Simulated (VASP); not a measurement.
# Si (P6_3/mmc) in VASP: a series of runs

Runs on Si. Level: HSE06. Tasks: single point.

Program: VASP 6.6.1. These are calculated values, not measurements. Logs are shortened: lines on timing, memory, paths and dates and some standing lists are left out, and cuts for length are marked.

## Step 1: The cell of the first run

Symmetry: P6_3/mmc, No. 194, hexagonal system. The conventional cell has a = 3.832 Å, b = 3.832 Å, c = 6.341 Å, α = 90.00°, β = 90.00°, γ = 120.00°. Si (site symmetry 3m) has 4 Si at 2.35 to 2.37 Å within 3.1 Å.

This isn't the form of Si at room conditions, which is diamond.

## Step 2: Single point, HSE06

POSCAR

```
Si
1.0
    3.8321295414      0.0000000000      0.0000000000
   -1.9160647707      3.3187215334      0.0000000000
    0.0000000000      0.0000000000      6.3412168871
Si
4
Direct
    0.3333333333      0.6666666667      0.0005609413
    0.6666666667      0.3333333333      0.5005609413
    0.3333333333      0.6666666667      0.3744390587
    0.6666666667      0.3333333333      0.8744390587
```

INCAR.step1

```
ALGO = Normal ; EDIFF = 1E-5
ENCUT = 520 ; GGA = PE
ISIF = 2 ; ISMEAR = 0
LASPH = True ; LCHARG = False
LREAL = False ; LWAVE = True
NBANDS = 16 ; NELM = 60
PREC = Accurate ; SIGMA = 0.01
```

INCAR.step2

```
ALGO = Normal ; EDIFF = 1E-6
ENCUT = 520 ; GGA = PE
HFSCREEN = 0.2079 ; ISIF = 2
ISMEAR = 0 ; ISTART = 1
LASPH = True ; LCHARG = False
LHFCALC = True ; LREAL = False
LWAVE = False ; NBANDS = 16
NELM = 60 ; PREC = Accurate
PRECFOCK = Normal ; SIGMA = 0.01
```

KPOINTS

```
k-points
0
Gamma
  6 6 4
```

Potentials or basis: VASP PAW PBE potentials, release 64 (Si).

The run is started by

```bash
$ cat potpaw_PBE.64/Si/POTCAR > POTCAR
$ cp INCAR.step1 INCAR
$ mpirun -np 1 vasp_std > vasp.out
$ cp INCAR.step2 INCAR
$ mpirun -np 1 vasp_std > vasp.out
```

OUTCAR:

```text
EDIFF = 1E-6
   ENCUT = 520
   GGA = PE
   HFSCREEN = 0.2079
   ISIF = 2
   ISMEAR = 0
   ISTART = 1
   LASPH = True
   LHFCALC = True
   LREAL = False
   NELM = 60
   PREC = Accurate
   PRECFOCK = Normal

 ion  position               nearest neighbor table
   1  0.333  0.667  0.001-   4 2.35   4 2.35   4 2.35   3 2.37
   2  0.667  0.333  0.501-   3 2.35   3 2.35   3 2.35   4 2.37
   3  0.333  0.667  0.374-   2 2.35   2 2.35   2 2.35   1 2.37
   4  0.667  0.333  0.874-   1 2.35   1 2.35   1 2.35   2 2.37

  LATTYP: Found a hexagonal cell.
 ALAT       =     3.8321295414
 C/A-ratio  =     1.6547501379

  Lattice vectors:

 A1 = (   3.8321295414,   0.0000000000,   0.0000000000)
 A2 = (  -1.9160647707,   3.3187215334,   0.0000000000)
 A3 = (   0.0000000000,   0.0000000000,   6.3412168871)

Analysis of symmetry for initial positions (statically):
=====================================================================
 Subroutine PRICEL returns:
 Original cell was already a primitive cell.

 Routine SETGRP: Setting up the symmetry group for a
 hexagonal supercell.

 Subroutine GETGRP returns: Found 24 space group operations
 (whereof  6 operations were pure point group operations)
 out of a pool of 24 trial point group operations.

The static configuration has the point symmetry C_3v.
 The point group associated with its full space group is D_6h.

Analysis of symmetry for dynamics (positions and initial velocities):
=====================================================================
 Subroutine PRICEL returns:
 Original cell was already a primitive cell.

 Routine SETGRP: Setting up the symmetry group for a
 hexagonal supercell.

 Subroutine GETGRP returns: Found 24 space group operations
 (whereof  6 operations were pure point group operations)
 out of a pool of 24 trial point group operations.

The dynamic configuration has the point symmetry C_3v.
 The point group associated with its full space group is D_6h.

 Subroutine INISYM returns: Found 24 space group operations
 (whereof  6 operations are pure point group operations),
 and found     1 'primitive' translations

----------------------------------------------------------------------------------------

                                     Primitive cell

  volume of cell :      80.6461

  direct lattice vectors                    reciprocal lattice vectors
     3.832129541  0.000000000  0.000000000     0.260951513  0.150660426  0.000000000
    -1.916064771  3.318721533  0.000000000     0.000000000  0.301320852  0.000000000
     0.000000000  0.000000000  6.341216887     0.000000000  0.000000000  0.157698438

  length of vectors
     3.832129541  3.832129541  6.341216887     0.301320852  0.301320852  0.157698438

  position of ions in fractional coordinates (direct lattice)
     0.333333333  0.666666667  0.000560941
     0.666666667  0.333333333  0.500560941
     0.333333333  0.666666667  0.374439059
     0.666666667  0.333333333  0.874439059

  ion indices of the primitive-cell ions
   primitive index   ion index
                 1           1
                 2           2
                 3           3
                 4           4

----------------------------------------------------------------------------------------

 KPOINTS: k-points

Automatic generation of k-mesh.
 Grid dimensions read from file:
 generate k-points for:    6    6    4

 Generating k-lattice:

  Cartesian coordinates                     Fractional coordinates (reciprocal lattice)
     0.043491919  0.025110071  0.000000000     0.166666667  0.000000000  0.000000000
     0.000000000  0.050220142  0.000000000     0.000000000  0.166666667  0.000000000
     0.000000000  0.000000000  0.039424610     0.000000000  0.000000000  0.250000000

  Length of vectors
     0.050220142  0.050220142  0.039424610

  Shift w.r.t. Gamma in fractional coordinates (k-lattice)
     0.000000000  0.000000000  0.000000000

 Subroutine IBZKPT returns following result:
 ===========================================

 Found     21 irreducible k-points:

 Following reciprocal coordinates:
            Coordinates               Weight
  0.000000  0.000000  0.000000      1.000000
  0.166667  0.000000  0.000000      6.000000
  0.333333 -0.000000  0.000000      6.000000
  0.500000  0.000000  0.000000      3.000000
  0.166667  0.166667  0.000000      6.000000
  0.333333  0.166667  0.000000     12.000000
[... 13 lines left out ...]
  0.333333  0.166667  0.500000     12.000000
  0.333333  0.333333  0.500000      2.000000
   k-points           NKPTS =     21   k-points in BZ     NKDIM =    144   number of bands    NBANDS=     16
   number of dos      NEDOS =    301   number of ions     NIONS =      4
   total plane-waves  NPLWV =  43200
   dimension x,y,z NGX =    30 NGY =   30 NGZ =   48
   dimension x,y,z NGXF=    60 NGYF=   60 NGZF=   96
   ions per type =               4
   NGX,Y,Z   is equivalent  to a cutoff of  13.01, 13.01, 12.58 a.u.
   NGXF,Y,Z  is equivalent  to a cutoff of  26.03, 26.03, 25.17 a.u.
 SYSTEM =  unknown system
   PREC   = accura    normal or accurate (medium, high low for compatibility)
   ISTART =      1    job   : 0-new  1-cont  2-samecut
   ICHARG =      0    charge: 1-file 2-atom 10-const
   ISPIN  =      1    spin polarized calculation?
   LNONCOLLINEAR =      F non collinear calculations
   LSORBIT =      F    spin-orbit coupling
   LASPH  =      T    aspherical Exc in radial PAW
   ENCUT  =  520.0 eV  38.22 Ry    6.18 a.u.   7.13  7.13 11.79*2*pi/ulx,y,z
   NELM   =     60;   NELMIN=  2; NELMDL=  0     # of ELM steps
   EDIFF  = 0.1E-05   stopping-criterion for ELM
   LREAL  =      F    real-space projection
   EDIFFG = 0.1E-04   stopping-criterion for IOM
   NSW    =      0    number of steps for IOM
   IBRION =     -1    ionic relax: 0-MD 1-quasi-New 2-CG
   NFREE  =      0    steps in history (QN), initial steepest desc. (CG)
   ISIF   =      2    stress and relaxation
   ISYM   =      3    0-nonsym 1-usesym 2-fastsym
   POTIM  = 0.5000    time-step for ionic-motion
   TEBEG  =    0.0;   TEEND  =   0.0 temperature during run
   PSTRESS=    0.0 pullay stress
   NELECT =      16.0000    total number of electrons
   NUPDOWN=      -1.0000    fix difference up-down
   EMIN   =  10.00;   EMAX   =-10.00  energy-range for DOS
   EFERMI =   0.00;   METHOD = LEGACY
   ISMEAR =     0;   SIGMA  =   0.01  broadening in eV -4-tet -1-fermi 0-gaus
   EFERMI_NEDOS =   21; number of points for ismear=-14 and -15
   IALGO  =     38    algorithm
   IMIX   =      1    mixing-type and parameters
     AMIX     =   0.40;   BMIX     =  1.00
     AMIX_MAG =   1.60;   BMIX_MAG =  1.00
  volume/ion in A,a.u.               =      20.16       136.06
  Fermi-wavevector in a.u.,A,eV,Ry     =   0.954817  1.804343 12.404107  0.911676
  Thomas-Fermi vector in A             =   2.083599
   LORBIT       =      0    0 simple, 1 ext, 2 COOP (PROOUT), +10 PAW based schemes
   GGA     = PE    functional components
   LHFCALC =     T    Hartree Fock is set to
   PRECFOCK=normal    Normal, Fast or Accurate (Low or Medium for compatibility)
   ENCUT4O =  -1.0   cutoff for four orbital integrals eV
   NKREDX  =     1    reduce k-point grid by
   NKREDY  =     1    reduce k-point grid by
   NKREDZ  =     1    reduce k-point grid by
   AEXX    =    0.2500 exact exchange contribution
   HFSCREEN=    0.2079 screening length (either q_TF or 0.3 A-1)
   HFSCREENC=   0.2079 screening length for correlation (either q_TF or 0.3 A-1)
   ENCUTFOCK=  -1.0 apply spherical cutoff to Coloumb kernel
   IVDW    =     0    specifies the selected vdW correction
   LEPSILON=     F    determine dielectric tensor
   LRPA    =     F    only Hartree local field effects (RPA)
 non-spin polarized calculation
 Gauss-broadening in eV      SIGMA  =   0.01
  energy-cutoff  :      520.00
  volume of cell :       80.65
 maximum number of plane-waves:      2208
 NGX is ok and might be reduce to    30

 number of electron      16.0000000 magnetization

 Free energy of the ion-electron system (eV)
  ---------------------------------------------------
  ext. energy  EPLUGINS =         0.00000000
  ---------------------------------------------------
  free energy    TOTEN  =       -25.03404425 eV

  energy without entropy =      -25.03404425  energy(sigma->0) =      -25.03404425

 E-fermi :   5.7399     XC(G=0):  -7.8220

 val. band max:        5.6863379489   @ k =   0.0000   0.0000   0.0000
 cond. band min:       6.6706734093   @ k =   0.5000   0.0000   0.0000
 fundamental gap:      0.9843354604
 Fermi energy:         5.7399004797

 k-point     1 :       0.0000    0.0000    0.0000
  band No.  band energies     occupation
      1      -7.8474      2.00000
      2      -5.3197      2.00000
      3      -2.2897      2.00000
      4       4.0273      2.00000
      5       4.0273      2.00000
      6       5.3084      2.00000
[... 8 lines left out ...]
     15      10.7261      0.00000
     16      12.5169      0.00000

 k-point     2 :       0.1667    0.0000    0.0000
  band No.  band energies     occupation
      1      -7.4912      2.00000
      2      -4.9529      2.00000
      3      -2.1260      2.00000
      4       2.0247      2.00000
      5       3.4415      2.00000
      6       3.7058      2.00000
[... 8 lines left out ...]
     15      11.9394      0.00000
     16      12.3700      0.00000

 k-point     3 :       0.3333   -0.0000    0.0000
  band No.  band energies     occupation
      1      -6.4726      2.00000
      2      -3.8946      2.00000
      3      -2.4446      2.00000
      4       0.3323      2.00000
      5       0.8627      2.00000
      6       2.6459      2.00000
[... 8 lines left out ...]
     15      13.6756      0.00000
     16      13.7976      0.00000
[... 305 lines left out ...]
 k-point    20 :       0.3333    0.1667    0.5000
  band No.  band energies     occupation
      1      -4.7615      2.00000
      2      -4.7615      2.00000
      3      -1.8848      2.00000
      4      -1.8848      2.00000
      5       1.7878      2.00000
      6       1.7878      2.00000
[... 8 lines left out ...]
     15      13.4831      0.00000
     16      13.4831      0.00000

 k-point    21 :       0.3333    0.3333    0.5000
  band No.  band energies     occupation
      1      -4.0186      2.00000
      2      -4.0186      2.00000
      3      -2.5202      2.00000
      4      -2.5202      2.00000
      5       0.8095      2.00000
      6       0.8095      2.00000
[... 8 lines left out ...]
     15      12.8726      0.00000
     16      12.8726      0.00000

------------------------ aborting loop because EDIFF is reached ----------------------------------------

  FORCE on cell =-STRESS in cart. coord.  units (eV):
  Direction    XX          YY          ZZ          XY          YZ          ZX
  --------------------------------------------------------------------------------------
  -------------------------------------------------------------------------------------
  Total       -0.2050621     -0.2050621     -0.4058787      0.0000000     -0.0000000      0.0000000
  in kB       -4.0739189     -4.0739189     -8.0634929      0.0000000     -0.0000000      0.0000000
  external PRESSURE =      -5.4037769 kB  Pullay stress =       0.0000000 kB

 VOLUME and BASIS-vectors are now :
 -----------------------------------------------------------------------------
  energy-cutoff  :      520.00
  volume of cell :       80.65
      direct lattice vectors                 reciprocal lattice vectors
     3.832129541  0.000000000  0.000000000     0.260951513  0.150660426  0.000000000
    -1.916064771  3.318721533  0.000000000     0.000000000  0.301320852  0.000000000
     0.000000000  0.000000000  6.341216887     0.000000000  0.000000000  0.157698438

 POSITION                                       TOTAL-FORCE (eV/Angst)
 -----------------------------------------------------------------------------------
     -0.00000      2.21248      0.00356        -0.000000     -0.000000     -0.020423
      1.91606      1.10624      3.17417         0.000000      0.000000     -0.020423
     -0.00000      2.21248      2.37440        -0.000000     -0.000000      0.020423
      1.91606      1.10624      5.54501         0.000000      0.000000      0.020423
 -----------------------------------------------------------------------------------
    total drift:                                0.000000      0.000000      0.000000

  FREE ENERGIE OF THE ION-ELECTRON SYSTEM (eV)
  ---------------------------------------------------
  free  energy   TOTEN  =       -25.0340442510 eV

  energy  without entropy=      -25.0340442510  energy(sigma->0) =      -25.03404425
```

Wall time 45 min (1 thread of AMD EPYC 7R43 (Zen 3), shared host); peak memory 0.29 GiB.

Results:

```
Free energy            : -25.0340 eV
Pressure               : -0.5 GPa
Largest force          : 0.020 eV/Å
Band gap on the k mesh : 0.98 eV (least direct gap 1.71 eV)
```

Forces on the atoms (eV/Å):
```
Si   0.000  0.000 -0.020
Si   0.000  0.000 -0.020
Si   0.000  0.000  0.020
Si   0.000  0.000  0.020
```

Stress tensor (GPa, compression positive):
```
-0.41  0.00  0.00
 0.00 -0.41  0.00
 0.00  0.00 -0.81
```

Caveat: the PAW data sets were made with another functional, which shifts forces and pressure a little. A k mesh can miss the band edges.

## Step 3: Single point, HSE06 (epitaxial xy strain +0.5%)

POSCAR

```
Si
1.0
    3.8512901891      0.0000000000      0.0000000000
   -1.9256450945      3.3353151411      0.0000000000
    0.0000000000      0.0000000000      6.3320990569
Si
4
Direct
    0.3333333333      0.6666666667      0.0001570648
    0.6666666667      0.3333333333      0.5001570648
    0.3333333333      0.6666666667      0.3748429352
    0.6666666667      0.3333333333      0.8748429352
```

INCAR.step1

```
ALGO = Normal
EDIFF = 1E-5
ENCUT = 520
GGA = PE
ISIF = 2
ISMEAR = 0
LASPH = True
LCHARG = False
LREAL = False
LWAVE = True
NBANDS = 16
NELM = 60
PREC = Accurate
SIGMA = 0.01
```

INCAR.step2

```
ALGO = Normal
EDIFF = 1E-6
ENCUT = 520
GGA = PE
HFSCREEN = 0.2079
ISIF = 2
ISMEAR = 0
ISTART = 1
LASPH = True
LCHARG = False
LHFCALC = True
LREAL = False
LWAVE = False
NBANDS = 16
NELM = 60
PREC = Accurate
PRECFOCK = Normal
SIGMA = 0.01
```

KPOINTS is that of step 2.

Potentials or basis: VASP PAW PBE potentials, release 64 (Si).

The run is started by

```bash
$ cat potpaw_PBE.64/Si/POTCAR > POTCAR
$ cp INCAR.step1 INCAR
$ mpirun -np 1 vasp_std > vasp.out
$ cp INCAR.step2 INCAR
$ mpirun -np 1 vasp_std > vasp.out
```

Wall time 43 min (1 thread of AMD EPYC 7R43 (Zen 3), shared host); peak memory 0.28 GiB.

Results (log left out):

```yaml
Free_energy: -25.0298 eV
Pressure: -1.3 GPa
Largest_force: 0.020 eV/Å
Band_gap_on_the_k_mesh: 0.98 eV (least direct gap 1.61 eV)
```

Forces on the atoms (eV/Å):
```
Si   0.000  0.000 -0.020
Si   0.000  0.000 -0.020
Si   0.000  0.000  0.020
Si   0.000  0.000  0.020
```

Stress tensor (GPa, compression positive):
```
-1.59  0.00  0.00
 0.00 -1.59  0.00
 0.00  0.00 -0.83
```

Levels at points of the mesh, in eV from the valence-band top:
| k point | band 5 | band 6 | band 7 | band 8 | band 9 | band 10 | band 11 | band 12 |
| --- | --- | --- | --- | --- | --- | --- | --- | --- |
| (0.00, 0.00, 0.00) | -1.67 | -0.32 | 0.00 | 0.00 | 1.61 | 2.71 | 2.71 | 3.18 |
| (0.50, 0.00, 0.00) | -5.04 | -3.33 | -3.14 | -1.55 | 0.98 | 3.08 | 3.70 | 3.90 |
| (0.00, 0.00, 0.50) | -1.01 | -1.01 | -1.01 | -1.01 | 2.46 | 2.46 | 3.75 | 3.75 |
| (0.50, 0.00, 0.50) | -2.63 | -2.63 | -2.60 | -2.60 | 1.54 | 1.54 | 2.35 | 2.35 |

Caveat: the cell differs from its parent crystal (epitaxial xy strain +0.5%); the PAW data sets were made with another functional, which shifts forces and pressure a little.
